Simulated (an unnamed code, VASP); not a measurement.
Ni: VASP beside the unnamed code

File POSCAR:

```
Ni
1.0
    2.7164470983      0.0000000000      0.0000000000
    0.0000000000      2.7164470983      0.0000000000
    0.0000000000      0.0000000000      2.7164470983
Ni
2
Direct
    0.0000000000      0.0000000000      0.0000000000
    0.5000000000      0.5000000000      0.5000000000
```

INCAR.step1

```
SYSTEM = Ni
  PREC = Accurate
  ENCUT = 520
  ISMEAR = -1
  SIGMA = 0.05
  LREAL = .FALSE.
  LASPH = .TRUE.
  NELM = 150
  ISPIN = 2
  MAGMOM = -0.687 -0.687
  LMAXMIX = 4
  NBANDS = 21
  GGA = PE
  ALGO = Normal
  EDIFF = 1E-4
  LWAVE = .TRUE.
  LCHARG = .FALSE.
```

File INCAR.step2:

```
SYSTEM = Ni
  PREC = Accurate
  ENCUT = 520
  EDIFF = 1E-6
  ISMEAR = -1
  SIGMA = 0.05
  LREAL = .FALSE.
  LASPH = .TRUE.
  NELM = 150
  ALGO = Normal
  ISIF = 2
  LWAVE = .FALSE.
  LCHARG = .FALSE.
  ISPIN = 2
  MAGMOM = -0.687 -0.687
  LORBIT = 11
  LMAXMIX = 4
  METAGGA = R2SCAN
  LMIXTAU = .TRUE.
  NBANDS = 21
  ISTART = 1
```

The input KPOINTS:

```
regular mesh
0
G
  13 13 13
  0 0 0
```

Input for the unnamed code:

```yaml
crystal:
  lattice:
    - [2.7164470983, 0.0, 0.0]
    - [0.0, 2.7164470983, 0.0]
    - [0.0, 0.0, 2.7164470983]
  atoms:
    - { symbol: Ni, position: [0.0, 0.0, 0.0], spin: -0.687 }
    - { symbol: Ni, position: [0.5, 0.5, 0.5], spin: -0.687 }
hamiltonian:
  xc: r2scan
  pseudopotentials:
    kind: paw
    paw:
      Ni: "pseudopotentials/Ni.paw"
basis:
  ecutwfc: 500
  fft_grid_basis: typed
kpoints:
  mp_grid: { grid: [13, 13, 13], shift: [0, 0, 0] }
magnetization:
  spin_polarized: true
scf:
  occupations: { method: fermi_dirac, width: 0.05 }
  lower_state_search: "off"
output:
  stress: true
  write_density: true
  write_potential: true
  elf: true
  volumetric_format: npy
```

Alike in both runs: task single point; functional r2SCAN; k mesh 13 × 13 × 13; occupations fermi-dirac, width 0.05 eV; collinear spin.

```csv
,VASP,unnamed code
version,VASP 6.6.1,unnamed code
potentials or method,"VASP PAW PBE potentials, release 64 (Ni)","plane waves (500 eV) with PAW, scalar-relativistic"
plane-wave cutoff (eV),520,500
valence electrons in the cell,20,36
```

|  | VASP | unnamed code | unnamed code less VASP |
| --- | --- | --- | --- |
| pressure (GPa) | 13.7 | 13.3 | -0.48 |
| net moment per atom (μB) | 0.61 | 0.62 | +0.008 |
| size of the moment on the site where the two differ most (μB) | 0.62 | 0.67 | +0.050 |

VASP's potentials were made for PBE, not for r2SCAN. Site moments also hang on the region over which each program counts them. VASP's potentials hold 20 valence electrons a cell and the unnamed code's 36, so a difference there can come from the potentials and not from the codes. The unnamed code's warnings: stability check not made.

Run times:

- unnamed code: 37 s of wall time on 1 thread of an Intel Xeon Platinum 8259CL (Skylake/Cascade Lake), started by `dft run input.yaml --threads 1 --pin off --max-ram 3584MiB --backend cpu --events-out ev --progress --plain --runs-dir out`.

Each run was timed once on a shared host, so it is rough. A time includes anything else that the run computed. The unnamed code was a development build. These times show the scale of the cost.
